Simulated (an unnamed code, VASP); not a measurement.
**One calculation of Rh, two programs**

```
CELL_PARAMETERS angstrom
0.00000 1.87873 1.87873
1.87873 0.00000 1.87873
1.87873 1.87873 0.00000
ATOMIC_POSITIONS crystal
Rh 0.00000 0.00000 0.00000
```

Alike in both runs: functional LDA; k mesh 20 × 20 × 20; occupations fermi-dirac, width 0.15 eV; no spin polarisation.

The unnamed code relaxed the structure, and its values are those at the end. VASP's run is a single point on that final structure, the one shown.

|  | VASP | unnamed code |
| --- | --- | --- |
| version | VASP 6.6.1 | unnamed code |
| potentials or method | VASP PAW LDA potentials, release 64 (Rh_pv) | scalar-relativistic, plane waves, PAW |
| plane-wave cutoff (eV) | 500 | 420 |
| valence electrons in the cell | 15 | 17 |

The unnamed code gave:

- gap on the k mesh at the Fermi level (eV): none
- pressure (GPa): 0.0

Task: Estimate VASP's values.

Result: gap on the k mesh at the Fermi level (eV): none; pressure (GPa): 1.0.

LDA's correlation is that of Perdew and Zunger in VASP and of Perdew and Wang (1992) in the unnamed code. A gap of «none» marks a metal or a gap that the smearing closes. VASP's potentials hold 15 valence electrons a cell and the unnamed code's 17, so a difference there can come from the potentials and not from the codes.

Time and hardware:

|  | unnamed code | VASP |
| --- | --- | --- |
| wall time | 3.3 s | not given |
| run on | 4 threads | 1 core |
| processor | Arm Neoverse V1 | Intel Xeon (Emerald Rapids) |
| launch command | `dft run input.yaml --threads 4 --pin off --max-ram 10240MiB --backend cpu --events-out ev --progress --plain --runs-dir out` | `mpirun -np 1 vasp_std > vasp.out` |

Each run was timed once on a host shared with other jobs, which can slow it. The unnamed code's time covers its whole relaxation, of 4 steps. The unnamed code was a development build.
